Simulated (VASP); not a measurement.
# ZrS (Fm-3m) in VASP: a series of runs

Runs on ZrS. Level: LDA. Tasks: single point.

Program: VASP 6.6.1. These are calculated values, not measurements. Logs are shortened: lines on timing, memory, paths and dates and some standing lists are left out, and cuts for length are marked.

### Step 1. The cell of the first run

The structure is cubic, space group Fm-3m (No. 225). The conventional cell has a = 4.892 Å, b = 4.892 Å, c = 4.892 Å, α = 90.00°, β = 90.00°, γ = 90.00°. Zr (site symmetry m-3m) has 6 S at 2.45 Å within 3.2 Å. Within 3.2 Å of S (site symmetry m-3m) lie 6 Zr at 2.45 Å.

### Step 2. Single point, LDA, collinear spin (14.63 Å³/atom)

Contents of INCAR:

```
SYSTEM = ZrS
PREC     = Accurate       ! precision mode
ENCUT    = 520            ! plane-wave cutoff, eV
EDIFF    = 1E-6           ! SCF threshold, eV
ISMEAR   = 0              ! smearing method
SIGMA    = 0.15           ! smearing width, eV
LREAL    = .FALSE.        ! projectors in reciprocal space
LASPH    = .TRUE.         ! aspherical terms in the spheres
NELM     = 150            ! most SCF steps
ALGO     = Normal         ! electronic algorithm
ISIF     = 2              ! what is computed and relaxed
LWAVE    = .FALSE.        ! write WAVECAR
LCHARG   = .TRUE.         ! write CHGCAR
ISPIN    = 2              ! spin polarisation
MAGMOM   = 0.4 0          ! initial moments
LORBIT   = 11             ! projections on sites
NUPDOWN  = 0.4            ! fixed moment
LMAXMIX  = 4              ! l up to which the mixer works
GGA      = CA             ! functional
LELF     = .TRUE.         ! ELF
LVHAR    = .TRUE.       
NBANDS   = 20             ! bands
```

Contents of KPOINTS:

```
regular mesh
0
G
  16 16 16
  0 0 0
```

Contents of POSCAR:

```
ZrS
1.0
    0.0000000000      2.4459881587      2.4459881587
    2.4459881587      0.0000000000      2.4459881587
    2.4459881587      2.4459881587      0.0000000000
Zr S
1 1
Direct
    0.0000000000      0.0000000000      0.0000000000
    0.5000000000      0.5000000000      0.5000000000
```

Potentials or basis: VASP PAW LDA potentials, release 64 (Zr_sv, S).

Launch:

```console
cat potpaw_LDA.64/Zr_sv/POTCAR potpaw_LDA.64/S/POTCAR > POTCAR
mpirun -np 1 vasp_std > vasp.out
```

OUTCAR:

```text
SYSTEM = ZrS
   PREC = Accurate
   ENCUT = 520
   EDIFF = 1E-6
   ISMEAR = 0
   LREAL = .FALSE.
   LASPH = .TRUE.
   NELM = 150
   ISIF = 2
   ISPIN = 2
   LORBIT = 11
   NUPDOWN = 0.4
   GGA = CA

 ion  position               nearest neighbor table
   1  0.000  0.000  0.000-   2 2.45   2 2.45   2 2.45   2 2.45   2 2.45   2 2.45
   2  0.500  0.500  0.500-   1 2.45   1 2.45   1 2.45   1 2.45   1 2.45   1 2.45

  LATTYP: Found a face centered cubic cell.
 ALAT       =     4.8919763174

  Lattice vectors:

 A1 = (   0.0000000000,   2.4459881587,   2.4459881587)
 A2 = (   2.4459881587,   0.0000000000,   2.4459881587)
 A3 = (   2.4459881587,   2.4459881587,   0.0000000000)

Analysis of symmetry for initial positions (statically):
=====================================================================
 Subroutine PRICEL returns:
 Original cell was already a primitive cell.

 Routine SETGRP: Setting up the symmetry group for a
 face centered cubic supercell.

 Subroutine GETGRP returns: Found 48 space group operations
 (whereof 48 operations were pure point group operations)
 out of a pool of 48 trial point group operations.

The static configuration has the point symmetry O_h .

Analysis of symmetry for dynamics (positions and initial velocities):
=====================================================================
 Subroutine PRICEL returns:
 Original cell was already a primitive cell.

 Routine SETGRP: Setting up the symmetry group for a
 face centered cubic supercell.

 Subroutine GETGRP returns: Found 48 space group operations
 (whereof 48 operations were pure point group operations)
 out of a pool of 48 trial point group operations.

The dynamic configuration has the point symmetry O_h .

Analysis of structural, dynamic, and magnetic symmetry:
=====================================================================
 Subroutine PRICEL returns:
 Original cell was already a primitive cell.

 Routine SETGRP: Setting up the symmetry group for a
 face centered cubic supercell.

 Subroutine GETGRP returns: Found 48 space group operations
 (whereof 48 operations were pure point group operations)
 out of a pool of 48 trial point group operations.

The overall configuration has the point symmetry O_h .

 Subroutine INISYM returns: Found 48 space group operations
 (whereof 48 operations are pure point group operations),
 and found     1 'primitive' translations

----------------------------------------------------------------------------------------

                                     Primitive cell

  volume of cell :      29.2680

  direct lattice vectors                    reciprocal lattice vectors
     0.000000000  2.445988159  2.445988159    -0.204416362  0.204416362  0.204416362
     2.445988159  0.000000000  2.445988159     0.204416362 -0.204416362  0.204416362
     2.445988159  2.445988159  0.000000000     0.204416362  0.204416362 -0.204416362

  length of vectors
     3.459149627  3.459149627  3.459149627     0.354059524  0.354059524  0.354059524

  position of ions in fractional coordinates (direct lattice)
     0.000000000  0.000000000  0.000000000
     0.500000000  0.500000000  0.500000000

  ion indices of the primitive-cell ions
   primitive index   ion index
                 1           1
                 2           2

----------------------------------------------------------------------------------------

 KPOINTS: regular mesh

Automatic generation of k-mesh.
 Grid dimensions read from file:
 generate k-points for:   16   16   16

 Generating k-lattice:

  Cartesian coordinates                     Fractional coordinates (reciprocal lattice)
    -0.012776023  0.012776023  0.012776023     0.062500000  0.000000000  0.000000000
     0.012776023 -0.012776023  0.012776023     0.000000000  0.062500000  0.000000000
     0.012776023  0.012776023 -0.012776023     0.000000000  0.000000000  0.062500000

  Length of vectors
     0.022128720  0.022128720  0.022128720

  Shift w.r.t. Gamma in fractional coordinates (k-lattice)
     0.000000000  0.000000000  0.000000000

 Subroutine IBZKPT returns following result:
 ===========================================

 Found    145 irreducible k-points:

 Following reciprocal coordinates:
            Coordinates               Weight
  0.000000  0.000000  0.000000      1.000000
  0.062500  0.000000  0.000000      8.000000
  0.125000  0.000000  0.000000      8.000000
  0.187500  0.000000  0.000000      8.000000
  0.250000  0.000000  0.000000      8.000000
  0.312500  0.000000  0.000000      8.000000
[... 16 lines left out ...]
 -0.125000  0.062500  0.000000     24.000000
 -0.062500  0.062500  0.000000     12.000000
 [... further k-points ...]
   k-points           NKPTS =    145   k-points in BZ     NKDIM =    145   number of bands    NBANDS=     20
   number of dos      NEDOS =    301   number of ions     NIONS =      2
   total plane-waves  NPLWV =  21952
   dimension x,y,z NGX =    28 NGY =   28 NGZ =   28
   dimension x,y,z NGXF=    56 NGYF=   56 NGZF=   56
   ions per type =               1   1
   NGX,Y,Z   is equivalent  to a cutoff of  13.46, 13.46, 13.46 a.u.
   NGXF,Y,Z  is equivalent  to a cutoff of  26.91, 26.91, 26.91 a.u.
 SYSTEM =  ZrS
   PREC   = accura    normal or accurate (medium, high low for compatibility)
   ISTART =      0    job   : 0-new  1-cont  2-samecut
   ICHARG =      2    charge: 1-file 2-atom 10-const
   ISPIN  =      2    spin polarized calculation?
   LNONCOLLINEAR =      F non collinear calculations
   LSORBIT =      F    spin-orbit coupling
   LASPH  =      T    aspherical Exc in radial PAW
   ENCUT  =  520.0 eV  38.22 Ry    6.18 a.u.   6.43  6.43  6.43*2*pi/ulx,y,z
   NELM   =    150;   NELMIN=  2; NELMDL= -5     # of ELM steps
   EDIFF  = 0.1E-05   stopping-criterion for ELM
   LREAL  =      F    real-space projection
   EDIFFG = 0.1E-04   stopping-criterion for IOM
   NSW    =      0    number of steps for IOM
   IBRION =     -1    ionic relax: 0-MD 1-quasi-New 2-CG
   NFREE  =      0    steps in history (QN), initial steepest desc. (CG)
   ISIF   =      2    stress and relaxation
   ISYM   =      2    0-nonsym 1-usesym 2-fastsym
   POTIM  = 0.5000    time-step for ionic-motion
   TEBEG  =    0.0;   TEEND  =   0.0 temperature during run
   PSTRESS=    0.0 pullay stress
   NELECT =      18.0000    total number of electrons
   NUPDOWN=       0.4000    fix difference up-down
   EMIN   =  10.00;   EMAX   =-10.00  energy-range for DOS
   EFERMI =   0.00;   METHOD = LEGACY
   ISMEAR =     0;   SIGMA  =   0.15  broadening in eV -4-tet -1-fermi 0-gaus
   EFERMI_NEDOS =   21; number of points for ismear=-14 and -15
   IALGO  =     38    algorithm
   IMIX   =      4    mixing-type and parameters
     AMIX     =   0.40;   BMIX     =  1.00
     AMIX_MAG =   1.60;   BMIX_MAG =  1.00
  volume/ion in A,a.u.               =      14.63        98.76
  Fermi-wavevector in a.u.,A,eV,Ry     =   1.392199  2.630875 26.371058  1.938218
  Thomas-Fermi vector in A             =   2.515965
   LORBIT       =     11    0 simple, 1 ext, 2 COOP (PROOUT), +10 PAW based schemes
   GGA     = CA    functional components
   LHFCALC =     F    Hartree Fock is set to
   AEXX    =    0.0000 exact exchange contribution
   IVDW    =     0    specifies the selected vdW correction
   LEPSILON=     F    determine dielectric tensor
   LRPA    =     F    only Hartree local field effects (RPA)
 spin polarized calculation
 Gauss-broadening in eV      SIGMA  =   0.15
  energy-cutoff  :      520.00
  volume of cell :       29.27
 maximum number of plane-waves:       817
 NGX is ok and might be reduce to    28

 number of electron      17.9999999 magnetization       0.4000000

 Free energy of the ion-electron system (eV)
  ---------------------------------------------------
  ext. energy  EPLUGINS =         0.00000000
  ---------------------------------------------------
  free energy    TOTEN  =       -16.70387349 eV

  energy without entropy =      -16.69081207  energy(sigma->0) =      -16.69734278

 E-fermi :  12.9905     XC(G=0): -12.5654

 val. band max:       13.6327281022   @ k =  -0.0625   0.0625   0.0000
 cond. band min:      12.9989517685   @ k =  -0.3125   0.3750   0.1250
 fundamental gap:     -0.6337763337
 Fermi energy:        13.6345888015

 spin component 1

 k-point     1 :       0.0000    0.0000    0.0000
  band No.  band energies     occupation
      1     -35.9279      1.00000
      2     -14.0472      1.00000
      3     -14.0472      1.00000
      4     -14.0472      1.00000
      5      -3.3754      1.00000
      6       9.8624      1.00000
[... 12 lines left out ...]
     19      33.1233      0.00000
     20      33.1233      0.00000
[... 507 lines left out ...]
 k-point    24 :      -0.0625    0.0625    0.0000
  band No.  band energies     occupation
      1     -35.9203      1.00000
      2     -14.1306      1.00000
      3     -14.0664      1.00000
      4     -14.0482      1.00000
      5      -3.1654      1.00000
      6       8.7867      1.00000
[... 12 lines left out ...]
     19      30.7937      0.00000
     20      32.1826      0.00000

 [... further k-points ...]

 spin component 2

 k-point     1 :       0.0000    0.0000    0.0000
  band No.  band energies     occupation
      1     -35.8031      1.00000
      2     -13.9063      1.00000
      3     -13.9063      1.00000
      4     -13.9063      1.00000
      5      -3.2756      1.00000
      6       9.9562      1.00000
[... 12 lines left out ...]
     19      33.2836      0.00000
     20      33.2838      0.00000
[... 507 lines left out ...]
 k-point    24 :      -0.0625    0.0625    0.0000
  band No.  band energies     occupation
      1     -35.7955      1.00000
      2     -13.9897      1.00000
      3     -13.9256      1.00000
      4     -13.9073      1.00000
      5      -3.0661      1.00000
      6       8.8944      1.00000
[... 12 lines left out ...]
     19      30.9262      0.00000
     20      32.3103      0.00000

 [... further k-points ...]

------------------------ aborting loop because EDIFF is reached ----------------------------------------

  FORCE on cell =-STRESS in cart. coord.  units (eV):
  Direction    XX          YY          ZZ          XY          YZ          ZX
  --------------------------------------------------------------------------------------
  -------------------------------------------------------------------------------------
  Total        5.8281034      5.8281034      5.8281034      0.0000000      0.0000000      0.0000000
  in kB      319.0397402    319.0397402    319.0397402      0.0000000      0.0000000      0.0000000
  external PRESSURE =     319.0397402 kB  Pullay stress =       0.0000000 kB

 VOLUME and BASIS-vectors are now :
 -----------------------------------------------------------------------------
  energy-cutoff  :      520.00
  volume of cell :       29.27
      direct lattice vectors                 reciprocal lattice vectors
     0.000000000  2.445988159  2.445988159    -0.204416362  0.204416362  0.204416362
     2.445988159  0.000000000  2.445988159     0.204416362 -0.204416362  0.204416362
     2.445988159  2.445988159  0.000000000     0.204416362  0.204416362 -0.204416362

 POSITION                                       TOTAL-FORCE (eV/Angst)
 -----------------------------------------------------------------------------------
      0.00000      0.00000      0.00000        -0.000000     -0.000000      0.000000
      2.44599      2.44599      2.44599         0.000000      0.000000     -0.000000
 -----------------------------------------------------------------------------------
    total drift:                                0.000000      0.000000      0.000000

  FREE ENERGIE OF THE ION-ELECTRON SYSTEM (eV)
  ---------------------------------------------------
  free  energy   TOTEN  =       -16.7038734914 eV

  energy  without entropy=      -16.6908120678  energy(sigma->0) =      -16.69734278

 total charge

# of ion       s       p       d       tot
------------------------------------------
    1        2.163   6.012   2.002  10.176
    2        1.321   2.564   0.000   3.885
--------------------------------------------------
tot          3.483   8.576   2.002  14.061

 magnetization (x)

# of ion       s       p       d       tot
------------------------------------------
    1        0.004   0.002   0.220   0.225
    2        0.002   0.023   0.000   0.025
--------------------------------------------------
tot          0.006   0.025   0.220   0.251
```

Wall time 85 s (1 thread of Intel Xeon 6975P-C (Granite Rapids), shared host); peak memory 0.25 GiB.

What came out:

```
Free energy                                           : -16.7039 eV
Pressure                                              : 31.9 GPa
Net moment                                            : 0.40 μB per cell
Site moments                                          : Zr +0.23; S +0.03 μB
Valence electrons inside the program's atomic spheres : Zr 10.18; S 3.88
```

Caveat: the cell stands under pressure; the total moment is fixed, so each spin has its own Fermi level and the state may be an excited one.

[end of part 1 of 2]
